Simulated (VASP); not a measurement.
Input of a VASP 6.6.1 run:

INCAR

```
SYSTEM = MoS2
ALGO = Normal
EDIFF = 1E-6
ENCUT = 520
GGA = PE
ISIF = 2
ISMEAR = -1
LASPH = .TRUE.
LCHARG = .FALSE.
LREAL = .FALSE.
LWAVE = .FALSE.
NBANDS = 20
NELM = 100
PREC = Accurate
SIGMA = 0.05
```

KPOINTS

```
k-points
0
G
  13 13 13
  0 0 0
```

Contents of POSCAR:

```
MoS2
1.0
    1.5708859406      0.9069514207      6.0822325872
   -1.5708859406      0.9069514207      6.0822325872
    0.0000000000     -1.8139028413      6.0822325872
Mo S
1 2
Direct
    0.0000000000      0.0000000000      0.0000000000
    0.7484000000      0.7484000000      0.7484000000
    0.5849000000      0.5849000000      0.5849000000
```

Potentials or basis: VASP PAW PBE potentials, release 64 (Mo_sv, S).

Run with:

```bash
$ cat potpaw_PBE.64/Mo_sv/POTCAR potpaw_PBE.64/S/POTCAR > POTCAR
$ mpirun -np 1 vasp_std > vasp.out
```

What does it give for the pressure?

12.8 GPa.

What does it give for the largest force?

1.663 eV/Å.

What does it give for the band gap on the k mesh?

0.76 eV (least direct gap 1.86 eV).

Stress tensor (GPa, compression positive):
```
10.34  0.00  0.00
 0.00 10.34  0.00
 0.00  0.00 17.74
```

Caveat: the stress differs along the axes, from 10 to 18 GPa; forces of over 1 eV/Å act on the atoms, so gaps and moduli don't describe the material at rest. A k mesh can miss the band edges.

Timing: the PBE single point behind this (3 atoms in its input) took 7.2 min on one MPI rank of AMD EPYC 9R45 (Zen 5). The host was shared with other jobs.
